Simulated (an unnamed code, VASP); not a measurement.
# Two plane-wave programs on BAs

```
B As
1.0
     4.80882    0.00000    0.00000
     0.00000   -4.80882    0.00000
     0.00000    0.00000   -4.80882
B As
4 4
Direct
  0.00000 0.00000 0.00000
  0.50000 0.50000 0.00000
  0.50000 0.00000 0.50000
  0.00000 0.50000 0.50000
  0.75000 0.75416 0.75000
  0.25000 0.25000 0.75000
  0.25000 0.75000 0.25000
  0.75000 0.25000 0.25000
```

Alike in both runs: task single point; functional PBE; k mesh 6 × 6 × 6; no spin polarisation.

```csv
,VASP,unnamed code
version,VASP 6.6.1,unnamed code
potentials or method,"VASP PAW PBE potentials, release 64 (B, As), cutoff 500 eV","scalar-relativistic, plane waves, PAW"
occupations,tetrahedron,tetrahedron-uncorrected
valence electrons in the cell,32,72
```

The unnamed code gave:

| Property | Result |
| --- | --- |
| gap on the k mesh at the Fermi level (eV) | 1.18 |
| pressure (GPa) | 0.0 |
| traceless stress, the component that is largest in VASP (GPa) | -0.19 |
| rms of the force components (eV/Å) | 0.090 |

Problem. What did VASP give for the same quantities?

Solution. gap on the k mesh at the Fermi level (eV): 1.17; pressure (GPa): 0.7; traceless stress, the component that is largest in VASP (GPa): -0.20; rms of the force components (eV/Å): 0.091.

Atom by atom the forces differ by 0.001 eV/Å (rms over components). VASP's potentials hold 32 valence electrons a cell and the unnamed code's 72, so a difference there can come from the potentials and not from the codes. The unnamed code's warnings: band table not solved further.

Time and hardware:

- unnamed code: 19 s of wall time on 1 thread of an Intel Xeon 6975P-C (Granite Rapids), started by `dft run input.yaml --threads 1 --pin off --max-ram 2560MiB --backend cpu --events-out ev --progress --plain --runs-dir out`.

Each run was timed once on a shared host, so it is rough. A run may also have computed things that aren't shown. The unnamed code was a development build.
